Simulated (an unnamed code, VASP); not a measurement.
## Two plane-wave programs on Sr

INCAR

```
SYSTEM = Sr
ALGO     = Normal         ! electronic algorithm
EDIFF    = 1E-6           ! SCF threshold, eV
ENCUT    = 500            ! plane-wave cutoff, eV
GGA_COMPAT= .False.      
ISIF     = 2              ! what is computed and relaxed
ISMEAR   = -1             ! smearing method
LASPH    = .True.         ! aspherical terms in the spheres
LCHARG   = .True.         ! write CHGCAR
LELF     = .True.         ! ELF
LREAL    = .False.        ! projectors in reciprocal space
LVHAR    = .True.       
LWAVE    = .False.        ! write WAVECAR
NBANDS   = 11             ! bands
NELM     = 120            ! most SCF steps
PREC     = Accurate       ! precision mode
SIGMA    = 0.1            ! smearing width, eV
```

The input KPOINTS:

```
k-points
0
Gamma
  9 9 9
  0 0 0
```

POSCAR

```
Sr
1.0
    0.0000000000      2.9028949114      2.9028949114
    2.9028949114      0.0000000000      2.9028949114
    2.9028949114      2.9028949114      0.0000000000
Sr
1
Direct
    0.0000000000      0.0000000000      0.0000000000
```

Input for the unnamed code:

```yaml
crystal:
  lattice:
    - [0.0, 2.9028949114, 2.9028949114]
    - [2.9028949114, 0.0, 2.9028949114]
    - [2.9028949114, 2.9028949114, 0.0]
  atoms:
    - { symbol: Sr, position: [0.0, 0.0, 0.0] }
hamiltonian:
  xc: lda
  pseudopotentials:
    kind: paw
    paw:
      Sr: "pseudopotentials/Sr.paw"
basis:
  ecutwfc: 420
  fft_grid_basis: typed
kpoints:
  mp_grid: { grid: [9, 9, 9], shift: [0, 0, 0] }
magnetization:
  spin_polarized: false
scf:
  occupations: { method: fermi_dirac, width: 0.1 }
  lower_state_search: "off"
output:
  stress: true
  write_density: true
  write_potential: true
  elf: true
  volumetric_format: npy
```

Alike in both runs: task single point; functional LDA; k mesh 9 × 9 × 9; occupations fermi-dirac, width 0.1 eV; no spin polarisation.

|  | VASP | unnamed code |
| --- | --- | --- |
| version | VASP 6.6.1 | unnamed code |
| potentials or method | VASP PAW LDA potentials, release 64 (Sr_sv), cutoff 500 eV | plane waves (420 eV) with PAW, scalar-relativistic |
| valence electrons in the cell | 10 | 10 |

|  | VASP | unnamed code | unnamed code less VASP |
| --- | --- | --- | --- |
| pressure (GPa) | 0.0 | 0.0 | +0.01 |

LDA's correlation is that of Perdew and Zunger in VASP and of Perdew and Wang (1992) in the unnamed code.

How long it took:

- unnamed code: 0.91 s of wall time on 2 threads of an Arm Neoverse V1, started by `dft run input.yaml --threads 2 --pin off --max-ram 5120MiB --backend cpu --events-out ev --progress --plain --runs-dir out`.

Each run was timed once on a host shared with other jobs, which can slow it. A run may also have computed things that aren't shown. The unnamed code was a development build. These times show the scale of the cost.
